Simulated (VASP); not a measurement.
Wanted: the native input for a VASP 6.6.1 run.

```yaml
Task: single point
Functional: LDA
Potentials_or_basis: VASP PAW LDA potentials, release 64 (W_sv)
Cutoff: 500 eV
k_mesh: 18 × 18 × 18
Occupations: gaussian, width 0.1 eV
Spin: no spin polarisation
Dipole_correction: no
Further_INCAR_settings: ALGO = Normal; EDIFF = 1e-06; NBANDS = 13
```

The structure of W lies in POSCAR:

```
W
1.0
   -1.5680682426      1.5680682426      1.5680682426
    1.5680682426     -1.5680682426      1.5680682426
    1.5680682426      1.5680682426     -1.5680682426
W
1
Direct
    0.0000000000      0.0000000000      0.0000000000
```

One way to write it, as run:

INCAR

```
PREC = Accurate
ENCUT = 500
EDIFF = 1E-6
ISMEAR = 0
SIGMA = 0.1
LREAL = F
LASPH = T
NELM = 120
ALGO = Normal
ISIF = 2
LWAVE = F
LCHARG = F
NBANDS = 13
GGA_COMPAT = F
```

KPOINTS

```
regular mesh
0
Gamma
  18 18 18
```

Potentials or basis: VASP PAW LDA potentials, release 64 (W_sv).

Run with:

```bash
$ cat potpaw_LDA.64/W_sv/POTCAR > POTCAR
$ mpirun -np 1 vasp_std > vasp.out
```

Results of the run:

The pressure is 1.9 GPa and the band gap on the k mesh is zero (bands 7 and 8 overlap by 6.65 eV).

Caveat: spin-orbit coupling is left out, which moves the levels of the heavy elements.

Wall time 26 s on 1 thread of Intel Xeon 8481C, on a shared host, peak memory 0.15 GiB.
